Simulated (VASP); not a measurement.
Write the native input for VASP 6.6.1 that does the following.

* Task: single point
* Functional: PBE-based screened hybrid with 25 % exact exchange
* Potentials or basis: VASP PAW PBE potentials, release 64 (Ga_d, N)
* Cutoff: 520 eV
* k mesh: 6 × 6 × 6
* Occupations: fermi-dirac, width 0.05 eV
* Spin: no spin polarisation
* Dipole correction: no
* Grid for exact exchange (PRECFOCK): Normal
* Share of exact exchange: 0.25
* Further INCAR settings: ALGO = Normal; EDIFF = 1e-07; NBANDS = 16
* Screening parameter: 0.4 1/Å

GaN:

```xyz
2
Lattice="0.0000 2.1352 2.1352 2.1352 0.0000 2.1352 2.1352 2.1352 0.0000" Properties=species:S:1:pos:R:3 pbc="T T T"
Ga    0.0000    0.0000    0.0000
N     2.1352    2.1352    2.1352
```

One way to write it, as run:

POSCAR

```
GaN
1.0
    0.0000000000      2.1352350000      2.1352350000
    2.1352350000      0.0000000000      2.1352350000
    2.1352350000      2.1352350000      0.0000000000
Ga N
1 1
Direct
    0.0000000000      0.0000000000      0.0000000000
    0.5000000000      0.5000000000      0.5000000000
```

INCAR.step1

```
SYSTEM = GaN
PREC = Accurate
ENCUT = 520
EDIFF = 1E-5
ISMEAR = -1
SIGMA = 0.05
LREAL = .False.
LASPH = .True.
NELM = 80
ALGO = Normal
ISIF = 2
LWAVE = .True.
LCHARG = .False.
GGA = PE
NBANDS = 16
```

INCAR.step2

```
SYSTEM = GaN
PREC = Accurate
ENCUT = 520
EDIFF = 1E-7
ISMEAR = -1
SIGMA = 0.05
LREAL = .False.
LASPH = .True.
NELM = 80
ALGO = Normal
ISIF = 2
LWAVE = .False.
LCHARG = .False.
GGA = PE
LHFCALC = .True.
AEXX = 0.25
HFSCREEN = 0.4
PRECFOCK = Normal
ISTART = 1
NBANDS = 16
```

KPOINTS

```
Automatic mesh
0
Gamma
  6 6 6
  0 0 0
```

Potentials or basis: VASP PAW PBE potentials, release 64 (Ga_d, N).

The run is started by

```console
$ cat potpaw_PBE.64/Ga_d/POTCAR potpaw_PBE.64/N/POTCAR > POTCAR
$ cp INCAR.step1 INCAR
$ mpirun -np 1 vasp_std > vasp.out
$ cp INCAR.step2 INCAR
$ mpirun -np 1 vasp_std > vasp.out
```

Results of the run:

- Pressure: -7.6 GPa
- Band gap on the k mesh: 1.21 eV (least direct gap 3.21 eV)

Caveat: the k points lie up to 0.42 Å⁻¹ apart; the PAW data sets were made with another functional, which shifts forces and pressure a little.

It took 45 min on 1 thread of Oxide Virtual Turin-like Processor, with other jobs on the host, peak memory 0.22 GiB.
